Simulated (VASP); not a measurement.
Input of a VASP 6.6.1 run:

File INCAR:

```
PREC = Accurate
ENCUT = 500
EDIFF = 1E-7
ISMEAR = 0
SIGMA = 0.02
LREAL = False
LASPH = True
NELM = 120
ALGO = Normal
ISIF = 3
LWAVE = False
LCHARG = False
GGA = PE
IVDW = 12
IBRION = 2
NSW = 70
EDIFFG = -0.02
GGA_COMPAT = False
NELMIN = 4
```

File KPOINTS:

```
Automatic mesh
0
Gamma
  12 12 2
```

The input POSCAR:

```
WSe2
1.0
    3.3199330000      0.0000000000      0.0000000000
   -1.6599660000      2.8751460000      0.0000000000
    0.0000000000      0.0000000000     13.7371870000
W Se
2 4
Direct
    0.6666670000      0.3333330000      0.7500000000
    0.3333330000      0.6666670000      0.2500000000
    0.3333330000      0.6666670000      0.8710010000
    0.6666670000      0.3333330000      0.3710010000
    0.3333330000      0.6666670000      0.6289990000
    0.6666670000      0.3333330000      0.1289990000
```

Potentials or basis: VASP PAW PBE potentials, release 64 (W_sv, Se).

The run is started by

```console
$ cat potpaw_PBE.64/W_sv/POTCAR potpaw_PBE.64/Se/POTCAR > POTCAR
$ mpirun -np 1 vasp_std > vasp.out
```

Predict the space group after relaxing (to 0.1 Å).

P6_3/mmc (No. 194).

Estimate the band gap on the k mesh.

0.89 eV (least direct gap 1.56 eV).

Step by step:
```csv
step,energy change (eV),largest force (eV/Å),pressure (GPa),volume (Å³)
1,0.0000,0.2972,-1.34,131.13
2,-0.0301,0.3428,0.73,127.69
3,-0.0301,0.3432,0.75,127.66
4,-0.0374,0.1225,-1.35,127.64
5,-0.0405,0.0388,-0.62,127.65
6,-0.0617,0.0425,-0.56,126.28
7,-0.1126,0.0629,-0.11,122.16
8,-0.0645,0.0525,2.46,113.90
9,-0.1237,0.1705,0.78,120.00
10,-0.1252,0.1656,1.11,118.53
11,-0.1193,0.2323,-1.17,118.63
12,-0.1277,0.0240,0.29,118.57
13,-0.1277,0.0210,0.27,118.57
14,-0.1285,0.0025,0.11,118.90
15,-0.1287,0.0128,-0.03,119.18
```

Caveat: spin-orbit coupling is left out, which moves the levels of the heavy elements. A k mesh can miss the band edges.

Timing: the PBE+D3(BJ) cell relaxation behind this (6 atoms in its input) took 30 min of wall time on one MPI rank of virtual AMD Turin. The host was shared, so the time is rough.
